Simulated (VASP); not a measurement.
# Hf in VASP: single point with PBEsol

Aim: the single point of Hf with PBEsol.

Everything below comes from runs of VASP 6.6.1. Logs are shortened: lines on timing, memory, paths and dates and some standing lists are left out, and cuts for length are marked.

## 1. The cell of the first run

The cell holds a slab with vacuum, 8 atoms: a = 3.160 Å, b = 4.996 Å, c = 24.123 Å, α = 90.00°, β = 90.00°, γ = 90.00°.

## 2. Single point, PBEsol

INCAR

```
ALGO = Fast ; DIPOL = 0.5 0.5 0.500
EDIFF = 1E-6 ; ENCUT = 520
GGA = PS ; IDIPOL = 3
ISIF = 2 ; ISMEAR = 0
LASPH = T ; LCHARG = F
LDIPOL = T ; LREAL = F
LWAVE = F ; NBANDS = 50
NELM = 60 ; PREC = Accurate
SIGMA = 0.1
```

KPOINTS

```
k-points
0
Gamma
  11 7 1
```

POSCAR

```
Hf
1.0
    3.1602335628      0.0000000000      0.0000000000
    0.0000000000      4.9962247069      0.0000000000
    0.0000000000      0.0000000000     24.1228084910
Hf
8
Direct
    0.0000000000      0.2500000000      0.3109090719
    0.5000000000      0.7500000000      0.3487272575
    0.5000000000      0.2500000000      0.4243636288
    0.0000000000      0.7500000000      0.4621818144
    0.0000000000      0.2500000000      0.5378181856
    0.5000000000      0.7500000000      0.5756363712
    0.5000000000      0.2500000000      0.6512727425
    0.0000000000      0.7500000000      0.6890909281
```

Potentials or basis: VASP PAW PBE potentials, release 64 (Hf_pv).

Command:

```sh
cat potpaw_PBE.64/Hf_pv/POTCAR > POTCAR
mpirun -np 1 vasp_std > vasp.out
```

OUTCAR:

```text
EDIFF = 1E-6
   ENCUT = 520
   GGA = PS
   ISIF = 2
   ISMEAR = 0
   LASPH = T
   LREAL = F
   NELM = 60
   PREC = Accurate

 ion  position               nearest neighbor table
   1  0.000  0.250  0.311-   2 3.09   2 3.09   2 3.09   2 3.09   3 3.16   3 3.16
   2  0.500  0.750  0.349-   1 3.09   1 3.09   1 3.09   1 3.09   3 3.09   3 3.09   4 3.16   4 3.16

   3  0.500  0.250  0.424-   4 3.09   4 3.09   4 3.09   4 3.09   2 3.09   2 3.09   5 3.16   5 3.16
                             1 3.16   1 3.16
   4  0.000  0.750  0.462-   5 3.09   5 3.09   3 3.09   3 3.09   3 3.09   3 3.09   6 3.16   6 3.16
                             2 3.16   2 3.16
   5  0.000  0.250  0.538-   4 3.09   4 3.09   6 3.09   6 3.09   6 3.09   6 3.09   3 3.16   3 3.16
                             7 3.16   7 3.16
   6  0.500  0.750  0.576-   5 3.09   5 3.09   5 3.09   5 3.09   7 3.09   7 3.09   4 3.16   4 3.16
                             8 3.16   8 3.16
   7  0.500  0.250  0.651-   8 3.09   8 3.09   8 3.09   8 3.09   6 3.09   6 3.09   5 3.16   5 3.16

   8  0.000  0.750  0.689-   7 3.09   7 3.09   7 3.09   7 3.09   6 3.16   6 3.16

  LATTYP: Found a simple orthorhombic cell.
 ALAT       =     3.1602335628
 B/A-ratio  =     1.5809669151
 C/A-ratio  =     7.6332359655

  Lattice vectors:

 A1 = (   3.1602335628,   0.0000000000,   0.0000000000)
 A2 = (   0.0000000000,   4.9962247069,   0.0000000000)
 A3 = (   0.0000000000,   0.0000000000,  24.1228084910)

Analysis of symmetry for initial positions (statically):
=====================================================================
 Subroutine PRICEL returns:
 Original cell was already a primitive cell.

 Routine SETGRP: Setting up the symmetry group for a
 simple orthorhombic supercell.

 Subroutine GETGRP returns: Found  8 space group operations
 (whereof  4 operations were pure point group operations)
 out of a pool of  8 trial point group operations.

The static configuration has the point symmetry C_2h.
 The point group associated with its full space group is D_2h.

Analysis of symmetry for dynamics (positions and initial velocities):
=====================================================================
 Subroutine PRICEL returns:
 Original cell was already a primitive cell.

 Routine SETGRP: Setting up the symmetry group for a
 simple orthorhombic supercell.

 Subroutine GETGRP returns: Found  8 space group operations
 (whereof  4 operations were pure point group operations)
 out of a pool of  8 trial point group operations.

The dynamic configuration has the point symmetry C_2h.
 The point group associated with its full space group is D_2h.

 Subroutine INISYM returns: Found  8 space group operations
 (whereof  4 operations are pure point group operations),
 and found     1 'primitive' translations

----------------------------------------------------------------------------------------

                                     Primitive cell

  volume of cell :     380.8807

  direct lattice vectors                    reciprocal lattice vectors
     3.160233563  0.000000000  0.000000000     0.316432308  0.000000000  0.000000000
     0.000000000  4.996224707  0.000000000     0.000000000  0.200151126  0.000000000
     0.000000000  0.000000000 24.122808491     0.000000000  0.000000000  0.041454543

  length of vectors
     3.160233563  4.996224707 24.122808491     0.316432308  0.200151126  0.041454543

  position of ions in fractional coordinates (direct lattice)
     0.000000000  0.250000000  0.310909072
     0.500000000  0.750000000  0.348727258
     0.500000000  0.250000000  0.424363629
     0.000000000  0.750000000  0.462181814
     0.000000000  0.250000000  0.537818186
     0.500000000  0.750000000  0.575636371
     0.500000000  0.250000000  0.651272742
     0.000000000  0.750000000  0.689090928

  ion indices of the primitive-cell ions
   primitive index   ion index
                 1           1
                 2           2
                 3           3
                 4           4
                 5           5
                 6           6
                 7           7
                 8           8

----------------------------------------------------------------------------------------

 KPOINTS: k-points

Automatic generation of k-mesh.
 Grid dimensions read from file:
 generate k-points for:   11    7    1

 Generating k-lattice:

  Cartesian coordinates                     Fractional coordinates (reciprocal lattice)
     0.028766573  0.000000000  0.000000000     0.090909091  0.000000000  0.000000000
     0.000000000  0.028593018  0.000000000     0.000000000  0.142857143  0.000000000
     0.000000000  0.000000000  0.041454543     0.000000000  0.000000000  1.000000000

  Length of vectors
     0.028766573  0.028593018  0.041454543

  Shift w.r.t. Gamma in fractional coordinates (k-lattice)
     0.000000000  0.000000000  0.000000000

 Subroutine IBZKPT returns following result:
 ===========================================

 Found     24 irreducible k-points:

 Following reciprocal coordinates:
            Coordinates               Weight
  0.000000  0.000000  0.000000      1.000000
  0.090909  0.000000  0.000000      2.000000
  0.181818  0.000000  0.000000      2.000000
  0.272727  0.000000  0.000000      2.000000
  0.363636  0.000000  0.000000      2.000000
  0.454545  0.000000  0.000000      2.000000
[... 16 lines left out ...]
  0.363636  0.428571  0.000000      4.000000
  0.454545  0.428571  0.000000      4.000000
   k-points           NKPTS =     24   k-points in BZ     NKDIM =     24   number of bands    NBANDS=     50
   number of dos      NEDOS =    301   number of ions     NIONS =      8
   total plane-waves  NPLWV = 172800
   dimension x,y,z NGX =    24 NGY =   40 NGZ =  180
   dimension x,y,z NGXF=    48 NGYF=   80 NGZF=  360
   ions per type =               8
   NGX,Y,Z   is equivalent  to a cutoff of  12.63, 13.31, 12.40 a.u.
   NGXF,Y,Z  is equivalent  to a cutoff of  25.25, 26.62, 24.81 a.u.
 SYSTEM =  unknown system
   PREC   = accura    normal or accurate (medium, high low for compatibility)
   ISTART =      0    job   : 0-new  1-cont  2-samecut
   ICHARG =      2    charge: 1-file 2-atom 10-const
   ISPIN  =      1    spin polarized calculation?
   LNONCOLLINEAR =      F non collinear calculations
   LSORBIT =      F    spin-orbit coupling
   LASPH  =      T    aspherical Exc in radial PAW
   ENCUT  =  520.0 eV  38.22 Ry    6.18 a.u.   5.88  9.29 44.85*2*pi/ulx,y,z
   NELM   =     60;   NELMIN=  2; NELMDL= -5     # of ELM steps
   EDIFF  = 0.1E-05   stopping-criterion for ELM
   LREAL  =      F    real-space projection
   EDIFFG = 0.1E-04   stopping-criterion for IOM
   NSW    =      0    number of steps for IOM
   IBRION =     -1    ionic relax: 0-MD 1-quasi-New 2-CG
   NFREE  =      0    steps in history (QN), initial steepest desc. (CG)
   ISIF   =      2    stress and relaxation
   ISYM   =      2    0-nonsym 1-usesym 2-fastsym
   POTIM  = 0.5000    time-step for ionic-motion
   TEBEG  =    0.0;   TEEND  =   0.0 temperature during run
   PSTRESS=    0.0 pullay stress
   NELECT =      80.0000    total number of electrons
   NUPDOWN=      -1.0000    fix difference up-down
   EMIN   =  10.00;   EMAX   =-10.00  energy-range for DOS
   EFERMI =   0.00;   METHOD = LEGACY
   ISMEAR =     0;   SIGMA  =   0.10  broadening in eV -4-tet -1-fermi 0-gaus
   EFERMI_NEDOS =   21; number of points for ismear=-14 and -15
   IALGO  =     68    algorithm
   IMIX   =      4    mixing-type and parameters
     AMIX     =   0.40;   BMIX     =  1.00
     AMIX_MAG =   1.60;   BMIX_MAG =  1.00
  volume/ion in A,a.u.               =      47.61       321.29
  Fermi-wavevector in a.u.,A,eV,Ry     =   0.973140  1.838967 12.884727  0.947001
  Thomas-Fermi vector in A             =   2.103495
   LORBIT       =      0    0 simple, 1 ext, 2 COOP (PROOUT), +10 PAW based schemes
   GGA     = PS    functional components
   LHFCALC =     F    Hartree Fock is set to
   AEXX    =    0.0000 exact exchange contribution
   IVDW    =     0    specifies the selected vdW correction
   LEPSILON=     F    determine dielectric tensor
   LRPA    =     F    only Hartree local field effects (RPA)
 non-spin polarized calculation
 RMM-DIIS sequential band-by-band and
 Gauss-broadening in eV      SIGMA  =   0.10
  energy-cutoff  :      520.00
  volume of cell :      380.88
 maximum number of plane-waves:     10309
 NGX is ok and might be reduce to    24

 dipolmoment           0.000000      0.000000      0.000000 electrons x Angstroem

 number of electron      79.9999982 magnetization

 dipolmoment           0.000000      0.000000     -0.000000 electrons x Angstroem

 Free energy of the ion-electron system (eV)
  ---------------------------------------------------
  ext. energy  EPLUGINS =         0.00000000
  ---------------------------------------------------
  free energy    TOTEN  =       -79.95981866 eV

  energy without entropy =      -79.90349304  energy(sigma->0) =      -79.93165585

 E-fermi :   0.2766     XC(G=0):  -6.1333

 val. band max:        0.2757638973   @ k =   0.0909   0.4286   0.0000
 cond. band min:       0.2827086781   @ k =   0.2727   0.4286   0.0000
 fundamental gap:      0.0069447807
 Fermi energy:         0.2766106459

 k-point     1 :       0.0000    0.0000    0.0000
  band No.  band energies     occupation
      1     -30.8958      2.00000
      2     -30.8933      2.00000
      3     -30.8605      2.00000
      4     -30.8506      2.00000
      5     -30.6574      2.00000
      6     -30.4748      2.00000
[... 42 lines left out ...]
     49       1.7634      0.00000
     50       1.9540      0.00000

 k-point     2 :       0.0909    0.0000    0.0000
  band No.  band energies     occupation
      1     -30.8914      2.00000
      2     -30.8888      2.00000
      3     -30.8451      2.00000
      4     -30.8359      2.00000
      5     -30.6427      2.00000
      6     -30.4627      2.00000
[... 42 lines left out ...]
     49       1.7894      0.00000
     50       1.9688      0.00000

 k-point     3 :       0.1818    0.0000    0.0000
  band No.  band energies     occupation
      1     -30.8805      2.00000
      2     -30.8778      2.00000
      3     -30.8015      2.00000
      4     -30.7945      2.00000
      5     -30.6007      2.00000
      6     -30.5040      2.00000
[... 42 lines left out ...]
     49       1.5557      0.00000
     50       2.0225      0.00000

 k-point     4 :       0.2727    0.0000    0.0000
  band No.  band energies     occupation
      1     -30.8688      2.00000
      2     -30.8665      2.00000
      3     -30.7381      2.00000
      4     -30.7341      2.00000
      5     -30.6166      2.00000
      6     -30.6131      2.00000
[... 999 lines left out ...]
 k-point    23 :       0.3636    0.4286    0.0000
  band No.  band energies     occupation
      1     -30.8641      2.00000
      2     -30.8635      2.00000
      3     -30.7905      2.00000
      4     -30.7866      2.00000
      5     -30.7562      2.00000
      6     -30.7522      2.00000
[... 42 lines left out ...]
     49       1.6434      0.00000
     50       1.7403      0.00000

 k-point    24 :       0.4545    0.4286    0.0000
  band No.  band energies     occupation
      1     -30.8632      2.00000
      2     -30.8615      2.00000
      3     -30.8443      2.00000
      4     -30.8400      2.00000
      5     -30.7899      2.00000
      6     -30.7868      2.00000
[... 42 lines left out ...]
     49       2.0591      0.00000
     50       2.3292      0.00000

------------------------ aborting loop because EDIFF is reached ----------------------------------------

 vacuum level on the upper side and lower side of the slab       (xc-potential included)        -0.165        -0.165

  FORCE on cell =-STRESS in cart. coord.  units (eV):
  Direction    XX          YY          ZZ          XY          YZ          ZX
  --------------------------------------------------------------------------------------
  -------------------------------------------------------------------------------------
  Total       -6.5421091     -4.8311878     -3.4669791      0.0000000      0.0000000      0.0000000
  in kB      -27.5194246    -20.3224232    -14.5838703      0.0000000      0.0000000      0.0000000
  external PRESSURE =     -20.8085727 kB  Pullay stress =       0.0000000 kB

 VOLUME and BASIS-vectors are now :
 -----------------------------------------------------------------------------
  energy-cutoff  :      520.00
  volume of cell :      380.88
      direct lattice vectors                 reciprocal lattice vectors
     3.160233563  0.000000000  0.000000000     0.316432308  0.000000000  0.000000000
     0.000000000  4.996224707  0.000000000     0.000000000  0.200151126  0.000000000
     0.000000000  0.000000000 24.122808491     0.000000000  0.000000000  0.041454543

 POSITION                                       TOTAL-FORCE (eV/Angst)
 -----------------------------------------------------------------------------------
      0.00000      1.24906      7.50000         0.000000      0.000000      0.447122
      1.58012      3.74717      8.41228         0.000000      0.000000      0.070475
      1.58012      1.24906     10.23684         0.000000      0.000000     -0.341949
      0.00000      3.74717     11.14912         0.000000     -0.000000      0.046131
      0.00000      1.24906     12.97369         0.000000     -0.000000     -0.046131
      1.58012      3.74717     13.88597         0.000000     -0.000000      0.341949
      1.58012      1.24906     15.71053         0.000000      0.000000     -0.070475
      0.00000      3.74717     16.62281        -0.000000      0.000000     -0.447122
 -----------------------------------------------------------------------------------
    total drift:                                0.000000     -0.000000      0.000000

  FREE ENERGIE OF THE ION-ELECTRON SYSTEM (eV)
  ---------------------------------------------------
  free  energy   TOTEN  =       -79.9598186642 eV

  energy  without entropy=      -79.9034930437  energy(sigma->0) =      -79.93165585

 vacuum level on the upper side and lower side of the slab         4.018         4.018
```

Wall time 8 min (1 thread of Intel Xeon 6975P-C (Granite Rapids), shared host); peak memory 0.6 GiB.

Results:

```
Free energy            : -79.9598 eV
Largest force          : 0.447 eV/Å
Band gap on the k mesh : zero (bands 40 and 41 overlap by 0.55 eV)
```

Forces on the atoms (eV/Å):
```
Hf   0.000  0.000  0.447
Hf   0.000  0.000  0.070
Hf   0.000  0.000 -0.342
Hf   0.000  0.000  0.046
Hf   0.000  0.000 -0.046
Hf   0.000  0.000  0.342
Hf   0.000  0.000 -0.070
Hf   0.000  0.000 -0.447
```

Levels at points of the mesh, in eV from the Fermi level:
| k point | band 37 | band 38 | band 39 | band 40 | band 41 | band 42 | band 43 | band 44 |
| --- | --- | --- | --- | --- | --- | --- | --- | --- |
| (0.00, 0.00, 0.00) | -0.40 | -0.15 | 0.09 | 0.25 | 0.80 | 0.87 | 1.00 | 1.15 |

Caveat: the PAW data sets were made with another functional, which shifts forces and pressure a little; spin-orbit coupling is left out, which moves the levels of the heavy elements.
